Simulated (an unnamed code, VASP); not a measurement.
# Si: VASP beside the unnamed code

Contents of INCAR:

```
SYSTEM = Si
PREC     = Accurate       ! precision mode
ENCUT    = 520            ! plane-wave cutoff, eV
EDIFF    = 1E-6           ! SCF threshold, eV
ISMEAR   = 0              ! smearing method
SIGMA    = 0.05           ! smearing width, eV
LREAL    = .False.        ! projectors in reciprocal space
LASPH    = .True.         ! aspherical terms in the spheres
NELM     = 150            ! most SCF steps
ALGO     = Normal         ! electronic algorithm
ISIF     = 2              ! what is computed and relaxed
LWAVE    = .False.        ! write WAVECAR
LCHARG   = .True.         ! write CHGCAR
ISPIN    = 2              ! spin polarisation
MAGMOM   = 0 0 0 0 2      ! initial moments
LORBIT   = 11             ! projections on sites
LDIPOL   = .True.       
IDIPOL   = 3            
DIPOL    = 0.5 0.5 0.303
GGA      = CA             ! functional
LELF     = .True.         ! ELF
LVHAR    = .True.       
LVACPOTAV= .True.       
NBANDS   = 22             ! bands
```

The input KPOINTS:

```
regular mesh
0
Gamma
  7 7 1
  0 0 0
```

File POSCAR:

```
Si
1.0
    3.8195065206      0.0000000000      0.0000000000
    0.0000000000      3.8195065206      0.0000000000
    0.0000000000      0.0000000000     21.0645252450
Si
5
Direct
    0.0000000000      0.5000000000      0.1898927203
    0.0000000000      0.0000000000      0.2540004780
    0.5000000000      0.0000000000      0.3202822601
    0.5000000000      0.5000000000      0.3828486591
    1.0000000000      1.0000000000      0.3686067051
```

Input for the unnamed code:

```yaml
crystal:
  lattice:
    - [3.8195065206, 0.0, 0.0]
    - [0.0, 3.8195065206, 0.0]
    - [0.0, 0.0, 21.064525245]
  atoms:
    - { symbol: Si, position: [0.0, 0.5, 0.1898927203] }
    - { symbol: Si, position: [0.0, 0.0, 0.254000478] }
    - { symbol: Si, position: [0.5, 0.0, 0.3202822601] }
    - { symbol: Si, position: [0.5, 0.5, 0.3828486591] }
    - { symbol: Si, position: [1.0, 1.0, 0.3686067051], spin: 2.0 }
basis:
  ecutwfc: 420
kpoints:
  mp_grid: { grid: [7, 7, 1] }
hamiltonian:
  xc: lda
  pseudopotentials: { kind: paw, paw: { folder: soft_1 } }
scf:
  occupations: { method: gaussian, width: 0.05 }
output:
  forces: true
  eigenvalues: true
  populations: true
magnetization:
  spin_polarized: true
efield:
  axis: 3
  dipole_correction: true
  ramp_width: 0.04
```

Alike in both runs: task single point; functional LDA; k mesh 7 × 7 × 1; occupations gaussian, width 0.05 eV; collinear spin.

|  | VASP | unnamed code |
| --- | --- | --- |
| version | VASP 6.6.1 | unnamed code |
| potentials or method | VASP PAW LDA potentials, release 64 (Si) | scalar-relativistic, plane waves, PAW |
| plane-wave cutoff (eV) | 520 | 420 |
| valence electrons in the cell | 20 | 20 |

VASP gave:

* gap on the k mesh at the Fermi level (eV): none
* rms of the force components (eV/Å): 1.356
* net moment per atom (μB): 0.00
* work function, face that differs most (eV): 5.55

**Question.** Which values does the unnamed code return?

**Answer.** gap on the k mesh at the Fermi level (eV): none; rms of the force components (eV/Å): 1.358; net moment per atom (μB): 0.00; work function, face that differs most (eV): 5.54.

The unnamed code warns that its potentials were made for another functional, while VASP's fit it. LDA's correlation is that of Perdew and Zunger in VASP and of Perdew and Wang (1992) in the unnamed code. Atom by atom the forces differ by 0.005 eV/Å (rms over components). A gap of «none» marks a metal or a gap that the smearing closes. The unnamed code's warnings: seeded moment not kept.

Time and hardware:

- unnamed code: 29 s of wall time on 1 thread of an Arm Neoverse V1, started by `dft run input.yaml --threads 1 --pin off --max-ram 3072MiB --backend cpu --events-out ev --progress --plain --runs-dir out`.

Each time is that of a single run on a host shared with other jobs, which can slow it. A run may also have computed things that aren't shown. The unnamed code was a development build. These times show the scale of the cost.
